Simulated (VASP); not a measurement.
# YCuCl4: single point with PBEsol

Crystal: YCuCl4.

```
Y Cu Cl
1.0
    -3.07610    3.07610    3.46216
     3.07610   -3.07610    3.46216
     3.07610    3.07610   -3.46216
Y Cu Cl
1 1 4
Direct
  0.00000 0.00000 0.00000
  0.25000 0.75000 0.50000
  0.13270 0.58140 0.00235
  0.86964 0.86730 0.44870
  0.57905 0.13036 0.99765
  0.41860 0.42095 0.55130
```

```yaml
Program: VASP 6.6.1
Task: single point
Functional: PBEsol
Potentials_or_basis: VASP PAW PBE potentials, release 64 (Y_sv, Cu, Cl)
Cutoff: 600 eV
k_mesh: 6 × 6 × 6
Occupations: fermi-dirac, width 0.03 eV
Spin: no spin polarisation
Dipole_correction: no
Further_INCAR_settings: ALGO = Normal; EDIFF = 1e-06; NBANDS = 34
```

```
Pressure               : 0.0 GPa
Largest force          : 0.017 eV/Å
Band gap on the k mesh : 1.98 eV (least direct gap 2.18 eV)
```

Forces in eV/Å, atoms in the order of the input:
```
Y    0.000  0.000  0.000
Cu   0.000  0.000  0.000
Cl  -0.013 -0.010  0.006
Cl   0.010 -0.013 -0.006
Cl   0.013  0.010  0.006
Cl  -0.010  0.013 -0.006
```

Levels at points of the mesh, in eV from the valence-band top:
```csv
k point,band 23,band 24,band 25,band 26,band 27,band 28
"(0.00, 0.00, 0.00)",-1.03,-1.03,-0.64,2.31,2.47,2.68
"(0.50, 0.00, 0.00)",-1.25,-0.98,-0.25,2.38,2.55,2.68
"(0.50, 0.50, 0.00)",-1.18,-1.11,-0.31,2.30,2.51,2.92
"(0.50, 0.50, 0.50)",-1.00,-1.00,0.00,2.25,2.88,3.09
```

It took 4.5 min on 1 thread of Oxide Virtual Turin-like Processor (shared host), peak memory 0.43 GiB.

Caveat: the PAW data sets were made with another functional, which shifts forces and pressure a little. A k mesh can miss the band edges.
